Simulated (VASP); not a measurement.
Input of a VASP 6.6.1 run:

The input INCAR:

```
PREC     = Accurate       # precision mode
ENCUT    = 520            # plane-wave cutoff, eV
EDIFF    = 1E-6           # SCF threshold, eV
ISMEAR   = 0              # smearing method
SIGMA    = 0.2            # smearing width, eV
LREAL    = F              # projectors in reciprocal space
LASPH    = T              # aspherical terms in the spheres
NELM     = 100            # most SCF steps
ALGO     = Normal         # electronic algorithm
ISIF     = 2              # what is computed and relaxed
LWAVE    = F              # write WAVECAR
LCHARG   = T              # write CHGCAR
GGA      = PE             # functional
LELF     = T              # ELF
LVHAR    = T            
NBANDS   = 46             # bands
```

KPOINTS

```
regular mesh
0
Gamma
  3 3 2
```

POSCAR

```
Cs4La3B
1.0
    4.0733846515     -4.3075480057      0.0000000000
    4.0733846515      4.3075480057      0.0000000000
    0.0000000000      0.0000000000     12.2497433434
Cs La B
4 3 1
Direct
    0.0000000000      0.5000000000      0.1972749131
    0.5000000000      0.0000000000      0.8027250869
    0.0000000000      0.5000000000      0.8027250869
    0.5000000000      0.0000000000      0.1972749131
    0.0000000000      0.5000000000      0.5000000000
    0.5000000000      0.0000000000      0.5000000000
    0.5000000000      0.5000000000      0.5000000000
    0.0000000000      0.0000000000      0.5000000000
```

Potentials or basis: VASP PAW PBE potentials, release 64 (Cs_sv, La, B).

Run with:

```console
$ cat potpaw_PBE.64/Cs_sv/POTCAR potpaw_PBE.64/La/POTCAR potpaw_PBE.64/B/POTCAR > POTCAR
$ mpirun -np 1 vasp_std > vasp.out
```

(1) Estimate the pressure.

(2) What does it give for the largest force?

(3) Estimate the band gap on the k mesh.

Results:

(1) 0.4 GPa.

(2) 0.062 eV/Å.

(3) zero (bands 36 and 37 overlap by 0.06 eV).

Caveat: spin-orbit coupling is left out, which moves the levels of the heavy elements.

Timing: the PBE single point behind this (8 atoms in its input) took 7.6 min of wall time on one MPI rank of Intel Xeon 6975P-C (Granite Rapids). The host was shared with other jobs.
